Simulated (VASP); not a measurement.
# NbH2 (I4/mmm) in VASP: notebook, part 2 of 2

VASP 6.6.1. Earlier steps stand in the parts before.

## Step 3: Single point, PBEsol

This run uses another cell than the first one, of 7.94 Å³/atom.

File INCAR:

```
PREC     = Accurate       # precision mode
ENCUT    = 500            # plane-wave cutoff, eV
EDIFF    = 1E-6           # SCF threshold, eV
ISMEAR   = 1              # smearing method
SIGMA    = 0.15           # smearing width, eV
LREAL    = F              # projectors in reciprocal space
LASPH    = T              # aspherical terms in the spheres
NELM     = 120            # most SCF steps
ALGO     = Normal         # electronic algorithm
ISIF     = 2              # what is computed and relaxed
LWAVE    = F              # write WAVECAR
LCHARG   = F              # write CHGCAR
GGA      = PS             # functional
NBANDS   = 14             # bands
GGA_COMPAT= F
```

File KPOINTS:

```
regular mesh
0
Gamma
  13 13 13
```

File POSCAR:

```
NbH2
1.0
    0.0000000000      2.2815000000      2.2891050000
    2.2815000000      0.0000000000      2.2891050000
    2.2815000000      2.2815000000      0.0000000000
Nb H
1 2
Direct
    0.0000000000      0.0000000000      0.0000000000
    0.2500000000      0.2500000000      0.2500000000
    0.7500000000      0.7500000000      0.7500000000
```

Potentials or basis: VASP PAW PBE potentials, release 64 (Nb_sv, H).

Launch:

```
> cat potpaw_PBE.64/Nb_sv/POTCAR potpaw_PBE.64/H/POTCAR > POTCAR
> mpirun -np 1 vasp_std > vasp.out
```

OUTCAR:

```text
PREC = Accurate
   ENCUT = 500
   EDIFF = 1E-6
   ISMEAR = 1
   LREAL = F
   LASPH = T
   NELM = 120
   ISIF = 2
   GGA = PS

 ion  position               nearest neighbor table
   1  0.000  0.000  0.000-
   2  0.250  0.250  0.250-
   3  0.750  0.750  0.750-

  LATTYP: Found a body centered tetragonal cell.
 ALAT       =     3.2265282426
 C/A-ratio  =     1.4189276076

[... 596 lines left out ...]

 [... further k-points ...]

------------------------ aborting loop because EDIFF is reached ----------------------------------------

  FORCE on cell =-STRESS in cart. coord.  units (eV):
  Direction    XX          YY          ZZ          XY          YZ          ZX
  --------------------------------------------------------------------------------------
  -------------------------------------------------------------------------------------
  Total       -0.9290380     -0.9290380     -0.9935274      0.0000000      0.0000000      0.0000000
  in kB      -62.4607774    -62.4607774    -66.7965091      0.0000000      0.0000000      0.0000000
  external PRESSURE =     -63.9060213 kB  Pullay stress =       0.0000000 kB

 VOLUME and BASIS-vectors are now :
 -----------------------------------------------------------------------------
  energy-cutoff  :      500.00
  volume of cell :       23.83
      direct lattice vectors                 reciprocal lattice vectors
     0.000000000  2.281500000  2.289105000    -0.219154065  0.219154065  0.218425979
     2.281500000  0.000000000  2.289105000     0.219154065 -0.219154065  0.218425979
     2.281500000  2.281500000  0.000000000     0.219154065  0.219154065 -0.218425979

 POSITION                                       TOTAL-FORCE (eV/Angst)
 -----------------------------------------------------------------------------------
      0.00000      0.00000      0.00000         0.000000     -0.000000      0.000000
      1.14075      1.14075      1.14455        -0.000000     -0.000000      0.000000
      3.42225      3.42225      3.43366        -0.000000      0.000000     -0.000000
 -----------------------------------------------------------------------------------
    total drift:                               -0.000000      0.000000      0.000000

  FREE ENERGIE OF THE ION-ELECTRON SYSTEM (eV)
  ---------------------------------------------------
  free  energy   TOTEN  =       -18.4839226414 eV

  energy  without entropy=      -18.4830751108  energy(sigma->0) =      -18.48364013
```

stdout:

```text
POSCAR found type information on POSCAR NbH
 POSCAR found :  2 types and       3 ions
 scaLAPACK will be used
 -----------------------------------------------------------------------------
|                                                                             |
|                                                                             |
|     You enforced a specific xc type in the INCAR file but a different       |
|     I HOPE YOU KNOW WHAT YOU ARE DOING!                                     |
|                                                                             |
 -----------------------------------------------------------------------------

 LDA part: xc-table for (Slater+PW92), standard interpolation
 POSCAR, INCAR and KPOINTS ok, starting setup
 FFT: planning ... GRIDC
 FFT: planning ... GRID_SOFT
 FFT: planning ... GRID
 WAVECAR not read
 entering main loop
```

Wall time 63 s (1 thread of Intel Xeon 8481C, shared host); peak memory 0.18 GiB.

What came out:

```yaml
Free_energy: -18.4839 eV
Pressure: -6.4 GPa
Band_gap_on_the_k_mesh: zero (an odd number of electrons rules out a gap without spin polarisation)
```

Stress tensor (GPa, compression positive):
```
-6.25  0.00  0.00
 0.00 -6.25  0.00
 0.00  0.00 -6.68
```

Caveat: the cell stands under tension; the PAW data sets were made with another functional, which shifts forces and pressure a little; an odd number of electrons without spin polarisation forces a metal; a magnetic or distorted state may lie lower.

## Step 4: Single point, PBEsol

This run uses another cell than the first one, of 7.84 Å³/atom.

File INCAR:

```
PREC = Accurate
ENCUT = 500
EDIFF = 1E-6
ISMEAR = 1
SIGMA = 0.15
LREAL = False
LASPH = True
NELM = 120
ALGO = Normal
ISIF = 2
LWAVE = False
LCHARG = False
GGA = PS
NBANDS = 14
GGA_COMPAT = False
```

KPOINTS is that of step 3.

File POSCAR:

```
NbH2
1.0
    0.0000000000      2.2815000000      2.2586850000
    2.2815000000      0.0000000000      2.2586850000
    2.2815000000      2.2815000000      0.0000000000
Nb H
1 2
Direct
    0.0000000000      0.0000000000      0.0000000000
    0.2500000000      0.2500000000      0.2500000000
    0.7500000000      0.7500000000      0.7500000000
```

Potentials or basis: VASP PAW PBE potentials, release 64 (Nb_sv, H).

Launch:

```
> cat potpaw_PBE.64/Nb_sv/POTCAR potpaw_PBE.64/H/POTCAR > POTCAR
> mpirun -np 1 vasp_std > vasp.out
```

OUTCAR:

```text
PREC = Accurate
   ENCUT = 500
   EDIFF = 1E-6
   ISMEAR = 1
   LREAL = False
   LASPH = True
   NELM = 120
   ISIF = 2
   GGA = PS

 ion  position               nearest neighbor table
   1  0.000  0.000  0.000-
   2  0.250  0.250  0.250-
   3  0.750  0.750  0.750-

  LATTYP: Found a body centered tetragonal cell.
 ALAT       =     3.2265282426
 C/A-ratio  =     1.4000714267

  Lattice vectors:

[... 598 lines left out ...]

  FORCE on cell =-STRESS in cart. coord.  units (eV):
  Direction    XX          YY          ZZ          XY          YZ          ZX
  --------------------------------------------------------------------------------------
  -------------------------------------------------------------------------------------
  Total       -0.6727764     -0.6727764     -0.4822223      0.0000000      0.0000000     -0.0000000
  in kB      -45.8410704    -45.8410704    -32.8572554      0.0000000      0.0000000     -0.0000000
  external PRESSURE =     -41.5131321 kB  Pullay stress =       0.0000000 kB

 VOLUME and BASIS-vectors are now :
 -----------------------------------------------------------------------------
  energy-cutoff  :      500.00
  volume of cell :       23.51
      direct lattice vectors                 reciprocal lattice vectors
     0.000000000  2.281500000  2.258685000    -0.219154065  0.219154065  0.221367743
     2.281500000  0.000000000  2.258685000     0.219154065 -0.219154065  0.221367743
     2.281500000  2.281500000  0.000000000     0.219154065  0.219154065 -0.221367743

 POSITION                                       TOTAL-FORCE (eV/Angst)
 -----------------------------------------------------------------------------------
      0.00000      0.00000      0.00000        -0.000000     -0.000000      0.000000
      1.14075      1.14075      1.12934         0.000000      0.000000     -0.000000
      3.42225      3.42225      3.38803        -0.000000     -0.000000      0.000000
 -----------------------------------------------------------------------------------
    total drift:                               -0.000000      0.000000      0.000000

  FREE ENERGIE OF THE ION-ELECTRON SYSTEM (eV)
  ---------------------------------------------------
  free  energy   TOTEN  =       -18.4931608264 eV

  energy  without entropy=      -18.4923782750  energy(sigma->0) =      -18.49289998
```

stdout:

```text
POSCAR found type information on POSCAR NbH
 POSCAR found :  2 types and       3 ions
 scaLAPACK will be used
 -----------------------------------------------------------------------------
|                                                                             |
|                                                                             |
|     You enforced a specific xc type in the INCAR file but a different       |
|     I HOPE YOU KNOW WHAT YOU ARE DOING!                                     |
|                                                                             |
 -----------------------------------------------------------------------------

 LDA part: xc-table for (Slater+PW92), standard interpolation
 POSCAR, INCAR and KPOINTS ok, starting setup
 FFT: planning ... GRIDC
 FFT: planning ... GRID_SOFT
 FFT: planning ... GRID
 WAVECAR not read
 entering main loop
```

Run time: 24 s. Hardware: 1 thread of Intel Xeon (Emerald Rapids), shared host; peak memory 0.18 GiB.

Results:

```
Free energy            : -18.4932 eV
Pressure               : -4.2 GPa
Band gap on the k mesh : zero (an odd number of electrons rules out a gap without spin polarisation)
```

Caveat: the cell stands under tension; the PAW data sets were made with another functional, which shifts forces and pressure a little; an odd number of electrons without spin polarisation forces a metal; a magnetic or distorted state may lie lower.

## Step 5: The runs side by side

```csv
cell,gap on the mesh (eV),pressure (GPa)
"a = 3.216, b = 3.216, c = 3.227 Å, angles 59.9, 59.9, 60.2°, 3 atoms",none,-4.7
"a = 3.232, b = 3.232, c = 3.227 Å, angles 60.1, 60.1, 59.9°, 3 atoms",none,-6.4
"a = 3.210, b = 3.210, c = 3.227 Å, angles 59.8, 59.8, 60.3°, 3 atoms",none,-4.2
```

Alike in all rows: task single point; level PBEsol; potentials or basis VASP PAW PBE potentials, release 64 (Nb_sv, H); no spin polarisation; k mesh 13 × 13 × 13; cutoff (eV) 500; smearing methfessel-paxton 0.15 eV.

Caveats: the cell stands under tension; the PAW data sets were made with another functional, which shifts forces and pressure a little; an odd number of electrons without spin polarisation forces a metal; a magnetic or distorted state may lie lower.

Total energies depend on the potentials used, so only differences within one code and one set of settings carry meaning.
